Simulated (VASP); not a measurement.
Runs of VASP 6.6.1 on Ag. The structure is that of space group Pm-3m (No. 221), or close to it. The cells are those of the table. This isn't the form of Ag at room conditions, which is fcc.

| task | cell | k mesh | gap on the mesh (eV) | pressure (GPa) | relaxed volume (Å³/atom) |
| --- | --- | --- | --- | --- | --- |
| relaxation of cell and atoms | relaxed from a = 2.754 Å, 1 atom | 12 × 12 × 12 | none | 0.0 | (a) |
| single point | a = 3.333 Å, 1 atom | 6 × 6 × 6 | none | -7.3 | - |
| single point | a = 2.754 Å, 1 atom | 6 × 6 × 6 | none | -0.1 | - |
| relaxation of cell and atoms | relaxed from a = 3.333 Å, 1 atom | 6 × 6 × 6 | none | 0.0 | 20.84 |
| single point | a = 2.750 Å, 1 atom | 12 × 12 × 12 | none | 0.0 | - |

Alike in all rows: level PBE; potentials or basis VASP PAW PBE potentials, release 64 (Ag); no spin polarisation; cutoff (eV) 500; smearing gaussian 0.1 eV.

Task: Fill in the values left out.

Result: (a) 20.79.

Caveats: some runs use coarse meshes; the cell stands under tension (at least some runs); the volume moved by over 15 % at a fixed basis, so the end points are rough (at least some runs).

A k mesh can miss the band edges, and the runs leave out spin-orbit coupling on Ag.

A gap of «none» marks levels without a gap at the run's occupations.

Wall-clock times: PBE single point (3 runs), 2.7 to 7 s each; PBE cell relaxation (2 runs), 8.3 to 22 s each. They ran on one MPI rank of Intel Xeon Platinum 8488C (Sapphire Rapids). Launch command: `mpirun -np 1 vasp_std > vasp.out`. The times give a sense of scale, and aren't a controlled comparison. The hosts were shared with other jobs, which can slow a run.
